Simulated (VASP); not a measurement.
# TiC in VASP: a series of runs

TiC is run at these levels: PBE; tasks: single point, relaxation of cell and atoms.

Everything below comes from runs of VASP 6.6.1. Logs are shortened: lines on timing, memory, paths and dates and some standing lists are left out, and cuts for length are marked.

## Step 1: The cell of the first run

The structure is tetragonal, space group P4mm (No. 99). The conventional cell has a = 4.249 Å, b = 4.249 Å, c = 4.257 Å, α = 90.00°, β = 90.00°, γ = 90.00°. Ti (site symmetry 4mm) has 4 C at 2.12 Å within 2.8 Å. Ti (site symmetry 2mm) has 4 C at 2.12 to 2.13 Å within 2.8 Å. C (site symmetry 2mm) has 4 Ti at 2.12 to 2.13 Å within 2.8 Å. C (site symmetry 4mm) has 4 Ti at 2.12 Å within 2.8 Å.

The cell was generated, and may not be a known phase.

## Step 2: Single point, PBE

INCAR reads:

```
SYSTEM = TiC
ALGO     = Normal         ! electronic algorithm
EDIFF    = 1E-6           ! SCF threshold, eV
ENCUT    = 520            ! plane-wave cutoff, eV
GGA      = PE             ! functional
ISIF     = 2              ! what is computed and relaxed
ISMEAR   = 0              ! smearing method
LASPH    = .TRUE.         ! aspherical terms in the spheres
LCHARG   = .FALSE.        ! write CHGCAR
LREAL    = .FALSE.        ! projectors in reciprocal space
LWAVE    = .FALSE.        ! write WAVECAR
NBANDS   = 33             ! bands
NELM     = 100            ! most SCF steps
PREC     = Accurate       ! precision mode
SIGMA    = 0.1            ! smearing width, eV
```

KPOINTS reads:

```
k-points
0
G
  4 4 4
  0 0 0
```

POSCAR reads:

```
TiC
1.0
    4.2494614906      0.0000000000      0.0000000000
    0.0000000000      4.2494614906      0.0000000000
    0.0000000000      0.0000000000      4.2571244734
Ti C
3 3
Direct
    0.5000000000      0.5000000000      1.0204489846
    0.0000000000      0.5000000000      0.5201925730
    0.5000000000      0.0000000000      0.5201925730
    0.0000000000      0.5000000000      0.0202435441
    0.5000000000      0.0000000000      0.0202435441
    0.0000000000      0.0000000000      0.5191962711
```

Potentials or basis: VASP PAW PBE potentials, release 64 (Ti_sv, C).

Run with:

```bash
$ cat potpaw_PBE.64/Ti_sv/POTCAR potpaw_PBE.64/C/POTCAR > POTCAR
$ mpirun -np 1 vasp_std > vasp.out
```

OUTCAR:

```text
SYSTEM = TiC
   EDIFF = 1E-6
   ENCUT = 520
   GGA = PE
   ISIF = 2
   ISMEAR = 0
   LASPH = .TRUE.
   LREAL = .FALSE.
   NELM = 100
   PREC = Accurate

 ion  position               nearest neighbor table
   1  0.500  0.500  0.020-   4 2.12   5 2.12   5 2.12   4 2.12
   2  0.000  0.500  0.520-   6 2.12   6 2.12   4 2.13   4 2.13
   3  0.500  0.000  0.520-   6 2.12   6 2.12   5 2.13   5 2.13
   4  0.000  0.500  0.020-   1 2.12   1 2.12   2 2.13   2 2.13
   5  0.500  0.000  0.020-   1 2.12   1 2.12   3 2.13   3 2.13
   6  0.000  0.000  0.519-   2 2.12   3 2.12   2 2.12   3 2.12

  LATTYP: Found a simple tetragonal cell.
 ALAT       =     4.2494614906
 C/A-ratio  =     1.0018032833

  Lattice vectors:

 A1 = (   4.2494614906,   0.0000000000,   0.0000000000)
 A2 = (   0.0000000000,   4.2494614906,   0.0000000000)
 A3 = (   0.0000000000,   0.0000000000,   4.2571244734)

Analysis of symmetry for initial positions (statically):
=====================================================================
 Subroutine PRICEL returns:
 Original cell was already a primitive cell.

 Routine SETGRP: Setting up the symmetry group for a
 simple tetragonal supercell.

 Subroutine GETGRP returns: Found  8 space group operations
 (whereof  8 operations were pure point group operations)
 out of a pool of 16 trial point group operations.

The static configuration has the point symmetry C_4v.

Analysis of symmetry for dynamics (positions and initial velocities):
=====================================================================
 Subroutine PRICEL returns:
 Original cell was already a primitive cell.

 Routine SETGRP: Setting up the symmetry group for a
 simple tetragonal supercell.

 Subroutine GETGRP returns: Found  8 space group operations
 (whereof  8 operations were pure point group operations)
 out of a pool of 16 trial point group operations.

The dynamic configuration has the point symmetry C_4v.

 Subroutine INISYM returns: Found  8 space group operations
 (whereof  8 operations are pure point group operations),
 and found     1 'primitive' translations

----------------------------------------------------------------------------------------

                                     Primitive cell

  volume of cell :      76.8748

  direct lattice vectors                    reciprocal lattice vectors
     4.249461491  0.000000000  0.000000000     0.235323935  0.000000000  0.000000000
     0.000000000  4.249461491  0.000000000     0.000000000  0.235323935  0.000000000
     0.000000000  0.000000000  4.257124473     0.000000000  0.000000000  0.234900343

  length of vectors
     4.249461491  4.249461491  4.257124473     0.235323935  0.235323935  0.234900343

  position of ions in fractional coordinates (direct lattice)
     0.500000000  0.500000000  0.020448985
     0.000000000  0.500000000  0.520192573
     0.500000000  0.000000000  0.520192573
     0.000000000  0.500000000  0.020243544
     0.500000000  0.000000000  0.020243544
     0.000000000  0.000000000  0.519196271

  ion indices of the primitive-cell ions
   primitive index   ion index
                 1           1
                 2           2
                 3           3
                 4           4
                 5           5
                 6           6

----------------------------------------------------------------------------------------

 KPOINTS: k-points

Automatic generation of k-mesh.
 Grid dimensions read from file:
 generate k-points for:    4    4    4

 Generating k-lattice:

  Cartesian coordinates                     Fractional coordinates (reciprocal lattice)
     0.058830984  0.000000000  0.000000000     0.250000000  0.000000000  0.000000000
     0.000000000  0.058830984  0.000000000     0.000000000  0.250000000  0.000000000
     0.000000000  0.000000000  0.058725086     0.000000000  0.000000000  0.250000000

  Length of vectors
     0.058830984  0.058830984  0.058725086

  Shift w.r.t. Gamma in fractional coordinates (k-lattice)
     0.000000000  0.000000000  0.000000000

 Subroutine IBZKPT returns following result:
 ===========================================

 Found     18 irreducible k-points:

 Following reciprocal coordinates:
            Coordinates               Weight
  0.000000  0.000000  0.000000      1.000000
  0.250000  0.000000  0.000000      4.000000
  0.500000  0.000000  0.000000      2.000000
  0.250000  0.250000  0.000000      4.000000
  0.500000  0.250000  0.000000      4.000000
  0.500000  0.500000  0.000000      1.000000
[... 10 lines left out ...]
  0.500000  0.250000  0.500000      4.000000
  0.500000  0.500000  0.500000      1.000000
   k-points           NKPTS =     18   k-points in BZ     NKDIM =     18   number of bands    NBANDS=     33
   number of dos      NEDOS =    301   number of ions     NIONS =      6
   total plane-waves  NPLWV =  32768
   dimension x,y,z NGX =    32 NGY =   32 NGZ =   32
   dimension x,y,z NGXF=    64 NGYF=   64 NGZF=   64
   ions per type =               3   3
   NGX,Y,Z   is equivalent  to a cutoff of  12.52, 12.52, 12.50 a.u.
   NGXF,Y,Z  is equivalent  to a cutoff of  25.04, 25.04, 24.99 a.u.
 SYSTEM =  TiC
   PREC   = accura    normal or accurate (medium, high low for compatibility)
   ISTART =      0    job   : 0-new  1-cont  2-samecut
   ICHARG =      2    charge: 1-file 2-atom 10-const
   ISPIN  =      1    spin polarized calculation?
   LNONCOLLINEAR =      F non collinear calculations
   LSORBIT =      F    spin-orbit coupling
   LASPH  =      T    aspherical Exc in radial PAW
   ENCUT  =  520.0 eV  38.22 Ry    6.18 a.u.   7.90  7.90  7.92*2*pi/ulx,y,z
   NELM   =    100;   NELMIN=  2; NELMDL= -5     # of ELM steps
   EDIFF  = 0.1E-05   stopping-criterion for ELM
   LREAL  =      F    real-space projection
   EDIFFG = 0.1E-04   stopping-criterion for IOM
   NSW    =      0    number of steps for IOM
   IBRION =     -1    ionic relax: 0-MD 1-quasi-New 2-CG
   NFREE  =      0    steps in history (QN), initial steepest desc. (CG)
   ISIF   =      2    stress and relaxation
   ISYM   =      2    0-nonsym 1-usesym 2-fastsym
   POTIM  = 0.5000    time-step for ionic-motion
   TEBEG  =    0.0;   TEEND  =   0.0 temperature during run
   PSTRESS=    0.0 pullay stress
   NELECT =      48.0000    total number of electrons
   NUPDOWN=      -1.0000    fix difference up-down
   EMIN   =  10.00;   EMAX   =-10.00  energy-range for DOS
   EFERMI =   0.00;   METHOD = LEGACY
   ISMEAR =     0;   SIGMA  =   0.10  broadening in eV -4-tet -1-fermi 0-gaus
   EFERMI_NEDOS =   21; number of points for ismear=-14 and -15
   IALGO  =     38    algorithm
   IMIX   =      4    mixing-type and parameters
     AMIX     =   0.40;   BMIX     =  1.00
     AMIX_MAG =   1.60;   BMIX_MAG =  1.00
  volume/ion in A,a.u.               =      12.81        86.46
  Fermi-wavevector in a.u.,A,eV,Ry     =   1.399245  2.644190 26.638676  1.957887
  Thomas-Fermi vector in A             =   2.522324
   LORBIT       =      0    0 simple, 1 ext, 2 COOP (PROOUT), +10 PAW based schemes
   GGA     = PE    functional components
   LHFCALC =     F    Hartree Fock is set to
   AEXX    =    0.0000 exact exchange contribution
   IVDW    =     0    specifies the selected vdW correction
   LEPSILON=     F    determine dielectric tensor
   LRPA    =     F    only Hartree local field effects (RPA)
 non-spin polarized calculation
 Gauss-broadening in eV      SIGMA  =   0.10
  energy-cutoff  :      520.00
  volume of cell :       76.87
 maximum number of plane-waves:      2103
 NGX is ok and might be reduce to    32

 number of electron      47.9999986 magnetization

 Free energy of the ion-electron system (eV)
  ---------------------------------------------------
  ext. energy  EPLUGINS =         0.00000000
  ---------------------------------------------------
  free energy    TOTEN  =       -48.19298928 eV

  energy without entropy =      -48.16814873  energy(sigma->0) =      -48.18056900

 E-fermi :   6.5874     XC(G=0): -11.3964

 val. band max:        6.4997517144   @ k =   0.5000   0.0000   0.5000
 cond. band min:       6.5891287616   @ k =   0.5000   0.2500   0.2500
 fundamental gap:      0.0893770472
 Fermi energy:         6.5873744781

 k-point     1 :       0.0000    0.0000    0.0000
  band No.  band energies     occupation
      1     -49.9094      2.00000
      2     -49.8266      2.00000
      3     -49.8209      2.00000
      4     -26.3288      2.00000
      5     -26.3288      2.00000
      6     -26.3267      2.00000
[... 25 lines left out ...]
     32       9.1280      0.00000
     33       9.1366      0.00000

 k-point     2 :       0.2500    0.0000    0.0000
  band No.  band energies     occupation
      1     -49.8983      2.00000
      2     -49.8366      2.00000
      3     -49.8218      2.00000
      4     -26.3023      2.00000
      5     -26.3006      2.00000
      6     -26.2847      2.00000
[... 25 lines left out ...]
     32       9.7126      0.00000
     33       9.7160      0.00000

 k-point     3 :       0.5000    0.0000    0.0000
  band No.  band energies     occupation
      1     -49.8795      2.00000
      2     -49.8552      2.00000
      3     -49.8220      2.00000
      4     -26.2686      2.00000
      5     -26.2675      2.00000
      6     -26.1965      2.00000
[... 25 lines left out ...]
     32       9.8669      0.00000
     33       9.8691      0.00000

 k-point     4 :       0.2500    0.2500    0.0000
  band No.  band energies     occupation
      1     -49.8886      2.00000
      2     -49.8408      2.00000
      3     -49.8272      2.00000
      4     -26.3271      2.00000
      5     -26.2727      2.00000
      6     -26.2119      2.00000
[... 457 lines left out ...]
     32       9.9913      0.00000
     33      10.5783      0.00000

 k-point    17 :       0.5000    0.2500    0.5000
  band No.  band energies     occupation
      1     -49.8551      2.00000
      2     -49.8550      2.00000
      3     -49.8461      2.00000
      4     -26.4164      2.00000
      5     -26.2774      2.00000
      6     -26.2295      2.00000
[... 25 lines left out ...]
     32      10.5119      0.00000
     33      10.7996      0.00000

 k-point    18 :       0.5000    0.5000    0.5000
  band No.  band energies     occupation
      1     -49.8549      2.00000
      2     -49.8549      2.00000
      3     -49.8460      2.00000
      4     -26.4693      2.00000
      5     -26.2825      2.00000
      6     -26.2767      2.00000
[... 25 lines left out ...]
     32      11.0462      0.00000
     33      11.2924      0.00000

------------------------ aborting loop because EDIFF is reached ----------------------------------------

  FORCE on cell =-STRESS in cart. coord.  units (eV):
  Direction    XX          YY          ZZ          XY          YZ          ZX
  --------------------------------------------------------------------------------------
  -------------------------------------------------------------------------------------
  Total        0.1300530      0.1300530     -0.0789715      0.0000000     -0.0000000      0.0000000
  in kB        2.7104832      2.7104832     -1.6458751      0.0000000     -0.0000000      0.0000000
  external PRESSURE =       1.2583638 kB  Pullay stress =       0.0000000 kB

 VOLUME and BASIS-vectors are now :
 -----------------------------------------------------------------------------
  energy-cutoff  :      520.00
  volume of cell :       76.87
      direct lattice vectors                 reciprocal lattice vectors
     4.249461491  0.000000000  0.000000000     0.235323935  0.000000000  0.000000000
     0.000000000  4.249461491  0.000000000     0.000000000  0.235323935  0.000000000
     0.000000000  0.000000000  4.257124473     0.000000000  0.000000000  0.234900343

 POSITION                                       TOTAL-FORCE (eV/Angst)
 -----------------------------------------------------------------------------------
      2.12473      2.12473      0.08705         0.000000     -0.000000     -0.008336
      0.00000      2.12473      2.21452         0.000000      0.000000      0.003130
      2.12473      0.00000      2.21452         0.000000      0.000000      0.003130
      0.00000      2.12473      0.08618         0.000000      0.000000     -0.003245
      2.12473      0.00000      0.08618         0.000000      0.000000     -0.003245
      0.00000      0.00000      2.21028         0.000000      0.000000      0.008565
 -----------------------------------------------------------------------------------
    total drift:                                0.000000      0.000000      0.000425

  FREE ENERGIE OF THE ION-ELECTRON SYSTEM (eV)
  ---------------------------------------------------
  free  energy   TOTEN  =       -48.1929892781 eV

  energy  without entropy=      -48.1681487274  energy(sigma->0) =      -48.18056900
```

It took 4.2 min on 1 thread of AMD EPYC 7R13, shared host; peak memory 0.16 GiB.

What came out:

```yaml
Free_energy: -48.1930 eV
Pressure: 0.1 GPa
Largest_force: 0.009 eV/Å
Band_gap_on_the_k_mesh: zero (bands 24 and 25 overlap by 0.74 eV)
```

Forces in eV/Å, atoms in the order of the input:
```
Ti   0.000  0.000 -0.008
Ti   0.000  0.000  0.003
Ti   0.000  0.000  0.003
C    0.000  0.000 -0.003
C    0.000  0.000 -0.003
C    0.000  0.000  0.009
```

Levels at points of the mesh, in eV from the Fermi level:
```tsv
k point	band 19	band 20	band 21	band 22	band 23	band 24	band 25	band 26	band 27	band 28
(0.00, 0.00, 0.00)	-2.34	-0.65	-0.65	-0.65	0.41	0.42	0.42	1.79	1.79	1.79
(0.50, 0.00, 0.00)	-2.52	-1.55	-0.93	-0.92	-0.30	0.02	0.10	0.11	1.45	1.45
(0.50, 0.50, 0.00)	-2.57	-2.54	-2.14	-1.60	-1.60	-0.60	-0.10	0.83	0.83	2.31
(0.00, 0.00, 0.50)	-2.50	-1.55	-0.92	-0.92	-0.31	0.02	0.12	0.12	1.46	1.46
(0.50, 0.00, 0.50)	-2.55	-2.54	-2.13	-1.59	-1.58	-0.60	-0.09	0.82	0.84	2.31
(0.50, 0.50, 0.50)	-4.35	-2.90	-2.90	-2.89	0.40	0.42	0.42	0.52	0.82	0.84
```

Caveat: the k points lie up to 0.37 Å⁻¹ apart, too coarse for converged energies and pressures of a metal.

(Continued in part 2 of 2.)

The gap in the log of VASP goes by the Fermi energy; the results here count the filled bands.